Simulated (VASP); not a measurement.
# ZrO2 (Fm-3m) in VASP: further runs, part 2 of 2

VASP 6.6.1.

## 4. Relaxation of cell and atoms, PBEsol, target pressure 1 GPa, at which the enthalpy is minimised

This run uses another cell than the first one, of 10.82 Å³/atom.

Contents of INCAR:

```
SYSTEM = ZrO2
PREC = Accurate ; ENCUT = 600
EDIFF = 1E-7 ; ISMEAR = 0
SIGMA = 0.01 ; LREAL = .False.
LASPH = .True. ; NELM = 120
ALGO = Normal ; ISIF = 3
LWAVE = .False. ; LCHARG = .False.
GGA = PS ; IBRION = 2
NSW = 80 ; EDIFFG = -0.001
PSTRESS = 10.0 ; GGA_COMPAT = .False.
NELMIN = 4
```

Contents of KPOINTS:

```
regular mesh
0
Gamma
  8 8 8
  0 0 0
```

Contents of POSCAR:

```
ZrO2
1.0
    0.0000000000      2.5320190108      2.5320190108
    2.5320190108      0.0000000000      2.5320190108
    2.5320190108      2.5320190108      0.0000000000
Zr O
1 2
Direct
    0.0000000000      0.0000000000      0.0000000000
    0.2500000000      0.2500000000      0.2500000000
    0.7500000000      0.7500000000      0.7500000000
```

Potentials or basis: VASP PAW PBE potentials, release 64 (Zr_sv, O).

Started as:

```
cat potpaw_PBE.64/Zr_sv/POTCAR potpaw_PBE.64/O/POTCAR > POTCAR
mpirun -np 1 vasp_std > vasp.out
```

OUTCAR:

```text
SYSTEM = ZrO2
   PREC = Accurate
   ENCUT = 600
   EDIFF = 1E-7
   ISMEAR = 0
   LREAL = .False.
   LASPH = .True.
   NELM = 120
   ISIF = 3
   GGA = PS
   IBRION = 2
   NSW = 80
   EDIFFG = -0.001
   PSTRESS = 10.0
   NELMIN = 4

 ion  position               nearest neighbor table
   1  0.000  0.000  0.000-   3 2.19   3 2.19   3 2.19   2 2.19   3 2.19   2 2.19   2 2.19   2 2.19

   2  0.250  0.250  0.250-   1 2.19   1 2.19   1 2.19   1 2.19
   3  0.750  0.750  0.750-   1 2.19   1 2.19   1 2.19   1 2.19

  LATTYP: Found a face centered cubic cell.
 ALAT       =     5.0640380216

  Lattice vectors:

 A1 = (   0.0000000000,   2.5320190108,   2.5320190108)
 A2 = (   2.5320190108,   0.0000000000,   2.5320190108)
 A3 = (   2.5320190108,   2.5320190108,   0.0000000000)

Analysis of symmetry for initial positions (statically):
[... 261 lines left out ...]
  free energy    TOTEN  =       -29.92881947 eV

  energy without entropy =      -29.92881947  energy(sigma->0) =      -29.92881947

 E-fermi :   7.4087     XC(G=0): -12.1550

 val. band max:        7.2946186178   @ k =   0.5000   0.5000   0.0000
 cond. band min:      10.6250075709   @ k =   0.0000   0.0000   0.0000
 fundamental gap:      3.3303889532
 Fermi energy:         7.4087022955

 k-point     1 :       0.0000    0.0000    0.0000
  band No.  band energies     occupation
      1     -40.5707      2.00000
      2     -18.4346      2.00000
      3     -18.4346      2.00000
      4     -18.4346      2.00000
      5     -10.9324      2.00000
      6      -8.2535      2.00000
[... 433 lines left out ...]
      3     -18.7420      2.00000
      4     -18.5566      2.00000
      5      -9.5096      2.00000
      6      -8.8359      2.00000
[... 8 lines left out ...]
     15      13.6015      0.00000
     16      14.7836      0.00000

 [... further k-points ...]

------------------------ aborting loop because EDIFF is reached ----------------------------------------

  FORCE on cell =-STRESS in cart. coord.  units (eV):
  Direction    XX          YY          ZZ          XY          YZ          ZX
  --------------------------------------------------------------------------------------
  -------------------------------------------------------------------------------------
  Total        0.2043145      0.2043145      0.2043145      0.0000000      0.0000000      0.0000000
  in kB       10.1118820     10.1118820     10.1118820      0.0000000      0.0000000      0.0000000
  external PRESSURE =       0.1118820 kB  Pullay stress =      10.0000000 kB
[... 22 lines left out ...]
  energy  without entropy=      -29.9288194710  energy(sigma->0) =      -29.92881947

  enthalpy is  TOTEN    =       -29.7267655463 eV   P V=        0.2020539247

 reached required accuracy - stopping structural energy minimisation
```

OSZICAR:

```text
N       E                     dE             d eps       ncg     rms          rms(c)
DAV:   1     0.205022993111E+03    0.20502E+03   -0.15773E+04   928   0.172E+03
DAV:   2    -0.273112084548E+02   -0.23233E+03   -0.22807E+03  1200   0.403E+02
[... 27 lines left out ...]
DAV:   1    -0.299315939901E+02   -0.41561E-02   -0.91099E-02  1096   0.323E+00    0.616E-01
DAV:   2    -0.299292561304E+02    0.23379E-02   -0.80612E-03  1136   0.811E-01    0.235E-01
DAV:   3    -0.299287765591E+02    0.47957E-03   -0.19711E-03  1472   0.380E-01    0.458E-02
DAV:   4    -0.299287894108E+02   -0.12852E-04   -0.16750E-04  1400   0.993E-02    0.447E-02
DAV:   5    -0.299288107909E+02   -0.21380E-04   -0.20462E-05  1512   0.273E-02    0.222E-02
DAV:   6    -0.299288195098E+02   -0.87189E-05   -0.21574E-05  1512   0.294E-02    0.270E-03
DAV:   7    -0.299288194710E+02    0.38785E-07   -0.59098E-07   984   0.618E-03
   3 F= -.29726766E+02 E0= -.29726766E+02  d E =-.217179E-03
```

Wall time 1.7 min (1 thread of Intel Xeon 8259CL, shared host); peak memory 0.18 GiB.

What came out:

| Item | Value |
| --- | --- |
| Free energy | -29.9288 eV |
| Relaxed volume | 10.79 Å³/atom |
| Relaxed cell | a = 3.577 Å, b = 3.577 Å, c = 3.577 Å, α = 60.00°, β = 60.00°, γ = 60.00° |
| Space group after relaxing (to 0.1 Å) | Fm-3m (No. 225) |
| Energy change on relaxing (the run minimises the enthalpy) | +0.1 meV/atom |
| Ionic steps | 3 |
| Pressure after relaxing | 1.0 GPa |
| Band gap on the k mesh | 3.33 eV (least direct gap 3.77 eV) |

The path:
```tsv
step	energy change (eV)	largest force (eV/Å)	pressure (GPa)	volume (Å³)
1	0.0000	0.0000	0.26	32.47
2	0.0017	0.0000	2.14	32.23
3	0.0004	0.0000	1.01	32.37
```

Final structure:
```yaml
crystal:
  lattice:
    - [0.00000, 2.52959, 2.52959]
    - [2.52959, 0.00000, 2.52959]
    - [2.52959, 2.52959, 0.00000]
  atoms:
    - { symbol: Zr, position: [0.00000, 0.00000, 0.00000] }
    - { symbol: O, position: [0.25000, 0.25000, 0.25000] }
    - { symbol: O, position: [0.75000, 0.75000, 0.75000] }
```

Levels at points of the mesh, in eV from the valence-band top:
```tsv
k point	band 10	band 11	band 12	band 13	band 14	band 15
(0.00, 0.00, 0.00)	-0.55	-0.55	-0.55	3.33	3.33	6.51
(0.50, 0.00, 0.00)	-2.53	-1.68	-1.68	4.01	4.01	6.26
(0.50, 0.50, 0.00)	-1.55	-1.55	0.00	3.77	4.80	5.99
```

Caveat: the cell is relaxed towards a set pressure, so the run minimises the enthalpy, not the energy; the PAW data sets were made with another functional, which shifts forces and pressure a little.

## 5. The runs side by side

| task | cell | gap on the mesh (eV) | pressure (GPa) |
| --- | --- | --- | --- |
| single point | a = 3.576 Å, angles 60.0°, 3 atoms | 3.33 | 1.3 |
| relaxation of cell and atoms | relaxed from a = 3.581 Å, angles 60.0°, 3 atoms | 3.32 | 0.0 |
| relaxation of cell and atoms | relaxed to 1 GPa from a = 3.581 Å, angles 60.0°, 3 atoms | 3.33 | 1.0 |

Alike in all rows: level PBEsol; potentials or basis VASP PAW PBE potentials, release 64 (Zr_sv, O); no spin polarisation; k mesh 8 × 8 × 8; cutoff (eV) 600; smearing gaussian 0.01 eV.

Caveats: the PAW data sets were made with another functional, which shifts forces and pressure a little; the cell is relaxed towards a set pressure, so the run minimises the enthalpy, not the energy (at least some runs).

Total energies depend on the potentials used, so only differences within one code and one set of settings carry meaning.
